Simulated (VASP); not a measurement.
A run of VASP 6.6.1 is set up as follows.

Contents of INCAR:

```
PREC = Accurate
ENCUT = 520
EDIFF = 1E-7
ISMEAR = 0
SIGMA = 0.01
LREAL = F
LASPH = T
NELM = 100
ALGO = Normal
ISIF = 2
LWAVE = F
LCHARG = F
GGA = PS
NBANDS = 37
```

The input KPOINTS:

```
Automatic mesh
0
Gamma
  4 6 6
```

POSCAR

```
PbF2
1.0
    6.0240560000      0.0000000000      0.0000000000
    0.0000000000      3.0020500000      3.0112850000
    0.0000000000     -3.0020500000      3.0112850000
Pb F
2 4
Direct
    0.5000000000      0.9774790000      0.9774790000
    0.0000000000      0.4774790000      0.4774790000
    0.7647730000      0.9736080000      0.4586660000
    0.2352270000      0.4586660000      0.9736080000
    0.7352270000      0.4736080000      0.9586660000
    0.2647730000      0.9586660000      0.4736080000
```

Potentials or basis: VASP PAW PBE potentials, release 64 (Pb_d, F).

The run is started by

```bash
$ cat potpaw_PBE.64/Pb_d/POTCAR potpaw_PBE.64/F/POTCAR > POTCAR
$ mpirun -np 1 vasp_std > vasp.out
```

**Question.** What does it give for the largest force?

**Answer.** 0.050 eV/Å.

**Question.** Predict the pressure.

**Answer.** -3.9 GPa.

Stress tensor (GPa, compression positive):
```
-3.92  0.00  0.00
 0.00 -3.80  0.00
 0.00  0.00 -3.91
```

Caveat: the cell stands under tension; the PAW data sets were made with another functional, which shifts forces and pressure a little.

The PBEsol single point behind this (6 atoms in its input) took 88 s (wall time) on one MPI rank of Intel Xeon Platinum 8488C (Sapphire Rapids). The host was shared with other jobs.
